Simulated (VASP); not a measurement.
Write the native input for VASP 6.6.1 that does the following.

```
Task                   : single point
Functional             : PBEsol
Potentials or basis    : VASP PAW PBE potentials, release 64 (Al)
Cutoff                 : 500 eV
k mesh                 : 24 × 24 × 14
Occupations            : tetrahedron
Spin                   : no spin polarisation
Dipole correction      : no
Further INCAR settings : ALGO = Normal; EDIFF = 1e-06; NBANDS = 10
```

The structure of Al lies in POSCAR:

```
Al
1.0
    2.9213219352      0.0000000000      0.0000000000
   -1.4606609676      2.5299390086      0.0000000000
    0.0000000000      0.0000000000      4.5213833727
Al
2
Direct
    0.6666666667      0.3333333333      0.7500000000
    0.3333333333      0.6666666667      0.2500000000
```

This isn't the form of Al at room conditions, which is fcc.

One way to write it, as run:

INCAR

```
  ALGO = Normal
  EDIFF = 1E-6
  ENCUT = 500
  GGA = PS
  GGA_COMPAT = False
  ISIF = 2
  ISMEAR = -5
  LASPH = True
  LCHARG = False
  LREAL = False
  LWAVE = False
  NBANDS = 10
  NELM = 120
  PREC = Accurate
  SIGMA = 0.15
```

KPOINTS

```
k-points
0
Gamma
  24 24 14
```

Potentials or basis: VASP PAW PBE potentials, release 64 (Al).

Launch:

```bash
$ cat potpaw_PBE.64/Al/POTCAR > POTCAR
$ mpirun -np 1 vasp_std > vasp.out
```

Results of the run:

```json
{
  "Pressure": "-1.6 GPa",
  "Band gap on the k mesh": "zero (bands 3 and 4 overlap by 8.17 eV)"
}
```

Caveat: the PAW data sets were made with another functional, which shifts forces and pressure a little; tetrahedron occupations give inexact forces and stress in metals.

Wall time 2.2 min on 1 thread of Intel Xeon 8259CL, on a shared host, peak memory 0.26 GiB.
